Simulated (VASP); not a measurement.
Runs of VASP 6.6.1 on BN. The structure is that of space group P6_3/mmc (No. 194), or close to it. The cells are those of the table. 

```tsv
task	cell	gap on the mesh (eV)	pressure (GPa)
relaxation of cell and atoms	relaxed to 40 GPa from a = 2.498, b = 2.498, c = 6.636 Å, angles 90.0, 90.0, 120.0°, 4 atoms	4.04	39.9
single point	a = 2.493, b = 2.493, c = 5.905 Å, angles 90.0, 90.0, 120.0°, 4 atoms	4.32	9.9
relaxation of cell and atoms	relaxed from a = 2.498, b = 2.498, c = 6.636 Å, angles 90.0, 90.0, 120.0°, 4 atoms	4.81	0.1
single point	a = 2.512, b = 2.512, c = 8.472 Å, angles 90.0, 90.0, 120.0°, 4 atoms	4.66	(a)
single point	a = 2.467, b = 2.467, c = 5.161 Å, angles 90.0, 90.0, 120.0°, 4 atoms	(b)	29.9
single point	a = 2.478, b = 2.478, c = 5.445 Å, angles 90.0, 90.0, 120.0°, 4 atoms	4.31	19.9
relaxation of cell and atoms	relaxed to 20 GPa from a = 2.498, b = 2.498, c = 6.636 Å, angles 90.0, 90.0, 120.0°, 4 atoms	4.31	19.9
```

Alike in all rows: level PBE; potentials or basis VASP PAW PBE potentials, release 64 (B, N); no spin polarisation; k mesh 7 × 7 × 3; cutoff (eV) 600; smearing gaussian 0.01 eV.

**Question.** Estimate the missing entries.

**Answer.** (a) -0.1; (b) 4.20.

Caveats: some runs use coarse meshes; the cell is relaxed towards a set pressure, so the run minimises the enthalpy, not the energy (at least some runs); the cell stands under pressure (at least some runs); this functional lacks dispersion, which binds layers or chains, so the pressure and a relaxed spacing across them are unreliable (at least some runs).

A k mesh can miss the band edges.

Wall time of the runs with 4 atoms in the input: PBE single point (4 runs), 6.8 to 17 s each; PBE cell relaxation (3 runs), 22 s to 1.8 min each. They ran on one MPI rank of Intel Xeon (Emerald Rapids) or Intel Xeon 8481C. Launch command: `mpirun -np 1 vasp_std > vasp.out`. This isn't a like-for-like benchmark. The hosts were shared with other jobs.
